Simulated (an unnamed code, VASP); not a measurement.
# Al2O3 in VASP and in the unnamed code

```
Al O
1.0
     4.61378    0.00000    0.00000
     0.00000    9.56328    0.00000
     0.00000    0.00000    3.11986
Al O
4 6
Direct
  0.98298 0.82457 0.00000
  0.01702 0.17543 0.00000
  0.48297 0.67543 0.50000
  0.51702 0.32457 0.50000
  0.50000 0.50000 0.50000
  0.12363 0.75305 0.50000
  0.37637 0.25305 0.00000
  0.62364 0.74695 0.00000
  0.00000 0.00000 0.00000
  0.87636 0.24695 0.50000
```

Alike in both runs: functional LDA; k mesh 6 × 4 × 8; no spin polarisation.

|  | VASP | unnamed code |
| --- | --- | --- |
| version | VASP 6.6.1 | unnamed code |
| potentials or method | VASP PAW LDA potentials, release 64 (Al, O) | unnamed-code PAW |
| plane-wave cutoff (eV) | 520 | 420 |
| occupations | gaussian, width 0.01 eV | fixed |
| valence electrons in the cell | 48 | 48 |
| task | single point | band structure |

```tsv
	VASP	unnamed code	unnamed code less VASP
gap on the k mesh at the Fermi level (eV)	3.35	3.36	+0.011
least direct gap on the mesh (eV)	3.35	3.36	+0.011
pressure (GPa)	-5.9	-6.5	-0.65
traceless stress, the component that is largest in VASP (GPa)	-3.54	-3.31	+0.231
rms of the force components (eV/Å)	0.079	0.080	+0.0007
```

LDA's correlation is that of Perdew and Zunger in VASP and of Perdew and Wang (1992) in the unnamed code. Atom by atom the forces differ by 0.030 eV/Å (rms over components).

Cost of the runs:

|  | VASP | unnamed code |
| --- | --- | --- |
| wall time | not given | 6.2 s |
| run on | 1 core | 2 threads |
| processor | Intel Xeon 6975P-C (Granite Rapids) | AMD EPYC 7R13 (Zen 3) |
| launch command | `mpirun -np 1 vasp_std > vasp.out` | `dft run input.yaml --threads 2 --pin off --max-ram 29491MiB --backend cpu --events-out ev --progress --plain --runs-dir out` |

Each run was timed once on a shared host, so it is rough. A time includes anything else that the run computed. The unnamed code was a development build. These times show the scale of the cost.
